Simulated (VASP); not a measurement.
Crystal: NaF.

```
Na F
1.0
     0.00844    2.53970    2.53970
     2.53970    0.00844    2.53970
     2.53970    2.53970    0.00844
Na F
1 1
Direct
  0.00038 0.00038 0.00038
  0.24962 0.24962 0.24962
```

This cell differs from its parent crystal: strain along [111] +0.5%.

Base run:

| Property | Result |
| --- | --- |
| Program | VASP 6.6.1 |
| Functional | PBE |
| Potentials or basis | VASP PAW PBE potentials, release 64 (Na_pv, F) |
| Cutoff | 600 eV |
| k mesh | 6 × 6 × 6 |
| Occupations | gaussian, width 0.01 eV |
| Spin | no spin polarisation |

Its results: band gap on the k mesh 5.59 eV; pressure 1.7 GPa.

Task: The run is repeated on the same cell with these changes: functional from PBE to HSE06; cutoff from 600 eV to 520 eV. What comes out?

Result: Band gap on the k mesh 7.61 eV; pressure 0.7 GPa.

Caveats: the structure was generated, so it needn't be the stable form of NaF; the PAW data sets were made with another functional, which shifts forces and pressure a little (at least some runs).

Wall times with 2 atoms in the input: PBE single point, 33 s on one MPI rank of Intel Xeon 8259CL; HSE06 single point, 40 min on one MPI rank of Intel Xeon Platinum 8375C (Ice Lake). Launch command: `mpirun -np 1 vasp_std > vasp.out`. This isn't a like-for-like benchmark. The hosts were shared with other jobs.
